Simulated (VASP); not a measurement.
# Te2Mo (R3m) in VASP: single point with PBE

Aim: the single point of Te2Mo with PBE.

Program: VASP 6.6.1. These are calculated values, not measurements. Logs are shortened: lines on timing, memory, paths and dates and some standing lists are left out, and cuts for length are marked.

**1. The cell of the first run**

The structure is trigonal, space group R3m (No. 160). The conventional cell has a = 3.523 Å, b = 3.523 Å, c = 23.858 Å, α = 90.00°, β = 90.00°, γ = 120.00°. Mo (site symmetry 3m) has 6 Te at 2.70 Å and 6 Mo at 3.52 Å within 3.6 Å. Within 3.6 Å of Te (site symmetry 3m) lie 3 Mo at 2.70 Å and 7 Te at 3.52 to 3.54 Å. Within 3.6 Å of Te (site symmetry 3m) lie 3 Mo at 2.70 Å and 7 Te at 3.52 to 3.54 Å.

**2. Single point, PBE**

INCAR

```
ALGO     = Normal         # electronic algorithm
EDIFF    = 1E-7           # SCF threshold, eV
ENCUT    = 520            # plane-wave cutoff, eV
GGA      = PE             # functional
ISIF     = 2              # what is computed and relaxed
ISMEAR   = 0              # smearing method
LASPH    = True           # aspherical terms in the spheres
LCHARG   = False          # write CHGCAR
LREAL    = False          # projectors in reciprocal space
LWAVE    = False          # write WAVECAR
NBANDS   = 20             # bands
NELM     = 80             # most SCF steps
PREC     = Accurate       # precision mode
SIGMA    = 0.1            # smearing width, eV
```

KPOINTS

```
k-points
0
Gamma
  6 6 6
```

POSCAR

```
Te2Mo
1.0
    1.7616865191      1.0171101860      7.9526183042
   -1.7616865191      1.0171101860      7.9526183042
    0.0000000000     -2.0342203720      7.9526183042
Mo Te
1 2
Direct
    0.6667793179      0.6667793179      0.6667793179
    0.4076473848      0.4076473848      0.4076473848
    0.2592402973      0.2592402973      0.2592402973
```

Potentials or basis: VASP PAW PBE potentials, release 64 (Mo_sv, Te).

On the command line:

```
$ cat potpaw_PBE.64/Mo_sv/POTCAR potpaw_PBE.64/Te/POTCAR > POTCAR
$ mpirun -np 1 vasp_std > vasp.out
```

OUTCAR:

```text
EDIFF = 1E-7
   ENCUT = 520
   GGA = PE
   ISIF = 2
   ISMEAR = 0
   LASPH = True
   LREAL = False
   NELM = 80
   PREC = Accurate

 ion  position               nearest neighbor table
   1  0.667  0.667  0.667-   2 2.70   2 2.70   2 2.70   3 2.70   3 2.70   3 2.70
   2  0.408  0.408  0.408-   1 2.70   1 2.70   1 2.70   3 3.54
   3  0.259  0.259  0.259-   1 2.70   1 2.70   1 2.70   2 3.54

  LATTYP: Found a trigonal (rhomboedric) cell.
 ALAT       =     8.2086655684
 COS(alpha) =     0.9078825021

  Lattice vectors:

 A1 = (   1.7616865191,   1.0171101860,   7.9526183042)
 A2 = (  -1.7616865191,   1.0171101860,   7.9526183042)
 A3 = (   0.0000000000,  -2.0342203720,   7.9526183042)

Analysis of symmetry for initial positions (statically):
=====================================================================
 Subroutine PRICEL returns:
 Original cell was already a primitive cell.

 Routine SETGRP: Setting up the symmetry group for a
 trigonal (rhombohedral) supercell.

 Subroutine GETGRP returns: Found  6 space group operations
 (whereof  6 operations were pure point group operations)
 out of a pool of 12 trial point group operations.

The static configuration has the point symmetry C_3v.

Analysis of symmetry for dynamics (positions and initial velocities):
=====================================================================
 Subroutine PRICEL returns:
 Original cell was already a primitive cell.

 Routine SETGRP: Setting up the symmetry group for a
 trigonal (rhombohedral) supercell.

 Subroutine GETGRP returns: Found  6 space group operations
 (whereof  6 operations were pure point group operations)
 out of a pool of 12 trial point group operations.

The dynamic configuration has the point symmetry C_3v.

 Subroutine INISYM returns: Found  6 space group operations
 (whereof  6 operations are pure point group operations),
 and found     1 'primitive' translations

----------------------------------------------------------------------------------------

                                     Primitive cell

  volume of cell :      85.4984

  direct lattice vectors                    reciprocal lattice vectors
     1.761686519  1.017110186  7.952618304     0.283818940  0.163862941  0.041914917
    -1.761686519  1.017110186  7.952618304    -0.283818940  0.163862941  0.041914917
     0.000000000 -2.034220372  7.952618304     0.000000000 -0.327725883  0.041914917

[... 83 lines left out ...]
   ENCUT  =  520.0 eV  38.22 Ry    6.18 a.u.  15.26 15.26 15.26*2*pi/ulx,y,z
   NELM   =     80;   NELMIN=  2; NELMDL= -5     # of ELM steps
   EDIFF  = 0.1E-06   stopping-criterion for ELM
   LREAL  =      F    real-space projection
   EDIFFG = 0.1E-05   stopping-criterion for IOM
   NSW    =      0    number of steps for IOM
   IBRION =     -1    ionic relax: 0-MD 1-quasi-New 2-CG
   NFREE  =      0    steps in history (QN), initial steepest desc. (CG)
   ISIF   =      2    stress and relaxation
   ISYM   =      2    0-nonsym 1-usesym 2-fastsym
   POTIM  = 0.5000    time-step for ionic-motion
   TEBEG  =    0.0;   TEEND  =   0.0 temperature during run
   PSTRESS=    0.0 pullay stress
   NELECT =      26.0000    total number of electrons
   NUPDOWN=      -1.0000    fix difference up-down
   EMIN   =  10.00;   EMAX   =-10.00  energy-range for DOS
   EFERMI =   0.00;   METHOD = LEGACY
   ISMEAR =     0;   SIGMA  =   0.10  broadening in eV -4-tet -1-fermi 0-gaus
   EFERMI_NEDOS =   21; number of points for ismear=-14 and -15
   IALGO  =     38    algorithm
   IMIX   =      4    mixing-type and parameters
     AMIX     =   0.40;   BMIX     =  1.00
     AMIX_MAG =   1.60;   BMIX_MAG =  1.00
  volume/ion in A,a.u.               =      28.50       192.32
  Fermi-wavevector in a.u.,A,eV,Ry     =   1.100897  2.080393 16.489904  1.211974
  Thomas-Fermi vector in A             =   2.237315
   LORBIT       =      0    0 simple, 1 ext, 2 COOP (PROOUT), +10 PAW based schemes
   GGA     = PE    functional components
   LHFCALC =     F    Hartree Fock is set to
   AEXX    =    0.0000 exact exchange contribution
   IVDW    =     0    specifies the selected vdW correction
   LEPSILON=     F    determine dielectric tensor
   LRPA    =     F    only Hartree local field effects (RPA)
 non-spin polarized calculation
 Gauss-broadening in eV      SIGMA  =   0.10
  energy-cutoff  :      520.00
  volume of cell :       85.50
 maximum number of plane-waves:      2358
 NGX is ok and might be reduce to    64
   NGX = 31   NGY = 31   NGZ = 31

 number of electron      26.0000001 magnetization

 Free energy of the ion-electron system (eV)
  ---------------------------------------------------
  ext. energy  EPLUGINS =         0.00000000
  ---------------------------------------------------
  free energy    TOTEN  =       -17.99120941 eV

  energy without entropy =      -17.99120941  energy(sigma->0) =      -17.99120941

 E-fermi :   6.8294     XC(G=0):  -9.5110

 val. band max:        6.3452588887   @ k =  -0.1667   0.5000   0.1667
 cond. band min:       7.4398277196   @ k =  -0.1667   0.5000   0.1667
 fundamental gap:      1.0945688309
 Fermi energy:         6.8293544821

 k-point     1 :       0.0000    0.0000    0.0000
  band No.  band energies     occupation
      1     -54.2571      2.00000
      2     -28.4303      2.00000
      3     -28.3135      2.00000
      4     -28.3135      2.00000
      5      -6.3704      2.00000
      6      -5.2612      2.00000
[... 541 lines left out ...]
     19      13.1558      0.00000
     20      13.4790      0.00000

 [... further k-points ...]

------------------------ aborting loop because EDIFF is reached ----------------------------------------

  FORCE on cell =-STRESS in cart. coord.  units (eV):
  Direction    XX          YY          ZZ          XY          YZ          ZX
  --------------------------------------------------------------------------------------
  -------------------------------------------------------------------------------------
  Total        1.5978083      1.5978083      2.5704304      0.0000000      0.0000000      0.0000000
  in kB       29.9417535     29.9417535     48.1679764      0.0000000      0.0000000      0.0000000
  external PRESSURE =      36.0171612 kB  Pullay stress =       0.0000000 kB

 VOLUME and BASIS-vectors are now :
 -----------------------------------------------------------------------------
  energy-cutoff  :      520.00
  volume of cell :       85.50
      direct lattice vectors                 reciprocal lattice vectors
     1.761686519  1.017110186  7.952618304     0.283818940  0.163862941  0.041914917
    -1.761686519  1.017110186  7.952618304    -0.283818940  0.163862941  0.041914917
     0.000000000 -2.034220372  7.952618304     0.000000000 -0.327725883  0.041914917

 POSITION                                       TOTAL-FORCE (eV/Angst)
 -----------------------------------------------------------------------------------
      0.00000      0.00000     15.90792         0.000000     -0.000000      0.001589
      0.00000      0.00000      9.72559         0.000000     -0.000000      0.729980
      0.00000      0.00000      6.18492         0.000000      0.000000     -0.731569
 -----------------------------------------------------------------------------------
    total drift:                                0.000000      0.000000     -0.000246

  FREE ENERGIE OF THE ION-ELECTRON SYSTEM (eV)
  ---------------------------------------------------
  free  energy   TOTEN  =       -17.9912094062 eV

  energy  without entropy=      -17.9912094062  energy(sigma->0) =      -17.99120941
```

OSZICAR:

```text
N       E                     dE             d eps       ncg     rms          rms(c)
DAV:   1     0.142876965933E+03    0.14288E+03   -0.13998E+04  1536   0.114E+03
DAV:   2    -0.123253248426E+02   -0.15520E+03   -0.15110E+03  1584   0.258E+02
DAV:   3    -0.185040873787E+02   -0.61788E+01   -0.60985E+01  1588   0.445E+01
DAV:   4    -0.186137146765E+02   -0.10963E+00   -0.10959E+00  1740   0.598E+00
DAV:   5    -0.186146382542E+02   -0.92358E-03   -0.92354E-03  1540   0.561E-01    0.157E+01
DAV:   6    -0.182282121681E+02    0.38643E+00   -0.37963E+00  1344   0.111E+01    0.638E+00
DAV:   7    -0.181212137713E+02    0.10700E+00   -0.26528E+00  1340   0.780E+00    0.421E+00
DAV:   8    -0.179907887298E+02    0.13043E+00   -0.58172E-01  1404   0.418E+00    0.120E+00
DAV:   9    -0.179917862943E+02   -0.99756E-03   -0.40257E-02  1508   0.109E+00    0.557E-01
DAV:  10    -0.179910315009E+02    0.75479E-03   -0.73618E-03  1416   0.570E-01    0.141E-01
DAV:  11    -0.179911801707E+02   -0.14867E-03   -0.31566E-04  1492   0.108E-01    0.589E-02
DAV:  12    -0.179911829291E+02   -0.27584E-05   -0.41676E-05  1404   0.392E-02    0.314E-02
DAV:  13    -0.179912080654E+02   -0.25136E-04   -0.41080E-05  1332   0.331E-02    0.127E-02
DAV:  14    -0.179912088741E+02   -0.80872E-06   -0.12777E-06  1696   0.616E-03    0.503E-03
DAV:  15    -0.179912093703E+02   -0.49615E-06   -0.12921E-06  1332   0.645E-03    0.349E-03
DAV:  16    -0.179912094062E+02   -0.35971E-07   -0.31988E-07  1384   0.351E-03
   1 F= -.17991209E+02 E0= -.17991209E+02  d E =-.207793E-12
```

Run time: 5 min. Hardware: 1 thread of AMD EPYC 7R43 (Zen 3), shared host; peak memory 0.53 GiB.

Results:

```yaml
Free_energy: -17.9912 eV
Pressure: 3.6 GPa
Largest_force: 0.732 eV/Å
Band_gap_on_the_k_mesh: 1.09 eV, direct
```

Forces in eV/Å, atoms in the order of the input:
```
Mo   0.000  0.000  0.002
Te   0.000  0.000  0.730
Te   0.000  0.000 -0.732
```

Stress tensor (GPa, compression positive):
```
2.99 0.00 0.00
0.00 2.99 0.00
0.00 0.00 4.82
```

Levels at points of the mesh, in eV from the valence-band top:
```
           k point  band 10  band 11  band 12  band 13  band 14  band 15  band 16  band 17
(0.00, 0.00, 0.00)    -1.07    -0.92    -0.92    -0.64     3.20     3.20     3.57     3.57
(0.50, 0.00, 0.00)    -2.37    -1.46    -0.78    -0.28     1.46     1.78     3.49     3.83
(0.50, 0.50, 0.00)    -2.36    -1.66    -0.70    -0.32     1.45     1.84     3.25     3.95
(0.50, 0.50, 0.50)    -1.75    -0.92    -0.92    -0.13     3.23     3.23     3.54     3.54
```

Caveat: spin-orbit coupling is left out, which moves the levels of the heavy elements.
